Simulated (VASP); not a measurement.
Write the native input for VASP 6.6.1 that does the following.

```
Task                   : single point
Functional             : r2SCAN
Potentials or basis    : VASP PAW PBE potentials, release 64 (Cs_sv, Cl)
Cutoff                 : 550 eV
k mesh                 : 6 × 6 × 6
Occupations            : gaussian, width 0.01 eV
Spin                   : no spin polarisation
Dipole correction      : no
Further INCAR settings : ALGO = Normal; EDIFF = 1e-06; NBANDS = 15
```

The system is CsCl.

```xyz
2
Lattice="0.0000 3.5021 3.5021 3.5021 0.0000 3.5021 3.5021 3.5021 0.0000" Properties=species:S:1:pos:R:3 pbc="T T T"
Cs    0.0000    0.0000    0.0000
Cl    3.5021    3.5021    3.5021
```

The input as run:

POSCAR

```
CsCl
1.0
    0.0000000000      3.5020953315      3.5020953315
    3.5020953315      0.0000000000      3.5020953315
    3.5020953315      3.5020953315      0.0000000000
Cs Cl
1 1
Direct
    0.0000000000      0.0000000000      0.0000000000
    0.5000000000      0.5000000000      0.5000000000
```

INCAR.step1

```
SYSTEM = CsCl
PREC = Accurate ; ENCUT = 550
ISMEAR = 0 ; SIGMA = 0.01
LREAL = .FALSE. ; LASPH = .TRUE.
NELM = 120 ; NBANDS = 15
GGA = PE ; ALGO = Normal
EDIFF = 1E-5 ; LWAVE = .TRUE.
LCHARG = .FALSE. ; GGA_COMPAT = .FALSE.
```

INCAR.step2

```
SYSTEM = CsCl
PREC = Accurate ; ENCUT = 550
EDIFF = 1E-6 ; ISMEAR = 0
SIGMA = 0.01 ; LREAL = .FALSE.
LASPH = .TRUE. ; NELM = 120
ALGO = Normal ; ISIF = 2
LWAVE = .FALSE. ; LCHARG = .TRUE.
METAGGA = R2SCAN ; LMIXTAU = .TRUE.
LELF = .TRUE. ; LVHAR = .TRUE.
NBANDS = 15 ; ISTART = 1
GGA_COMPAT = .FALSE.
```

KPOINTS

```
regular mesh
0
G
  6 6 6
  0 0 0
```

Potentials or basis: VASP PAW PBE potentials, release 64 (Cs_sv, Cl).

The run is started by

```sh
$ cat potpaw_PBE.64/Cs_sv/POTCAR potpaw_PBE.64/Cl/POTCAR > POTCAR
$ cp INCAR.step1 INCAR
$ mpirun -np 1 vasp_std > vasp.out
$ cp INCAR.step2 INCAR
$ mpirun -np 1 vasp_std > vasp.out
```

It gave:

| Quantity | Value |
| --- | --- |
| Pressure | 0.0 GPa |
| Band gap on the k mesh | 5.47 eV (least direct gap 5.50 eV) |

Caveat: the PAW data sets were made with another functional, which shifts forces and pressure a little; spin-orbit coupling is left out, which moves the levels of the heavy elements.

Run time: 88 s on 1 thread of Intel(R) Xeon(R) Platinum 8259CL CPU @ 2.50GHz (Skylake/Cascade Lake), on a shared host, peak memory 0.26 GiB.
